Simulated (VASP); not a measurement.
Here is a VASP 6.6.1 calculation.

The input INCAR:

```
SYSTEM = Si4N5
  PREC = Accurate
  ENCUT = 520
  EDIFF = 1E-6
  ISMEAR = -1
  SIGMA = 0.01
  LREAL = .False.
  LASPH = .True.
  NELM = 120
  ALGO = Normal
  ISIF = 2
  LWAVE = .False.
  LCHARG = .False.
  GGA = PE
  NBANDS = 80
  NELECT = 120.0
  GGA_COMPAT = .False.
```

KPOINTS

```
regular mesh
0
Gamma
  1 1 1
  0 0 0
```

File POSCAR:

```
Si4N5
1.0
    7.6639217100      0.0000000000      0.0000000000
   -3.8319608600      6.6371509000      0.0000000000
    0.0000000000      0.0000000000      5.8525451500
Si N
12 15
Direct
    0.2299346498      0.8223542123      0.3743735322
    0.4022520043      0.2266121447      0.1258787384
    0.8265367590      0.5994570652      0.1253083883
    0.1647989948      0.4064014877      0.3743448267
    0.6031134084      0.7745446921      0.3743203929
    0.7677794051      0.1720934204      0.1250442297
    0.2254490452      0.8261879355      0.8743348182
    0.4021920615      0.2266347447      0.6227637560
    0.8265507487      0.5995061827      0.6233370109
    0.1720121311      0.4039421493      0.8743358434
    0.5987078632      0.7732751714      0.8743365269
    0.7677615252      0.1720962831      0.6235871585
    0.3376811808      0.6623739713      0.3743928400
    0.6650799694      0.3346936108      0.1328888509
    0.9692505248      0.6671647318      0.3743043315
    0.2984785256      0.9659313306      0.1278628325
    0.6706386580      0.7042762882      0.1239038711
    0.0311335063      0.3293271515      0.1254654140
    0.7003756744      0.0328375840      0.3743087740
    0.3319357129      0.6683396335      0.8743771930
    0.6650356616      0.3347226895      0.6158313875
    0.9651214096      0.6662069413      0.8743185860
    0.2984066094      0.9659563413      0.6208189611
    0.6706461622      0.7043074763      0.6247374273
    0.3277754801      0.2984319672      0.8743385773
    0.0311056197      0.3293306168      0.6231941671
    0.6988670866      0.0347207715      0.8743074797
```

Potentials or basis: VASP PAW PBE potentials, release 64 (Si, N).

Command:

```console
$ cat potpaw_PBE.64/Si/POTCAR potpaw_PBE.64/N/POTCAR > POTCAR
$ mpirun -np 1 vasp_gam > vasp.out
```

(1) Estimate the largest force.

Answers

(1) 0.019 eV/Å.

Caveat: the k points lie up to 1.07 Å⁻¹ apart, too coarse for converged energies, forces and pressures; the cell carries a net charge on a neutralising background, which shifts energy and pressure.

The PBE single point behind this (27 atoms in its input) took 85 s on one MPI rank of Intel Xeon (Emerald Rapids). The host was shared, so the time is rough.
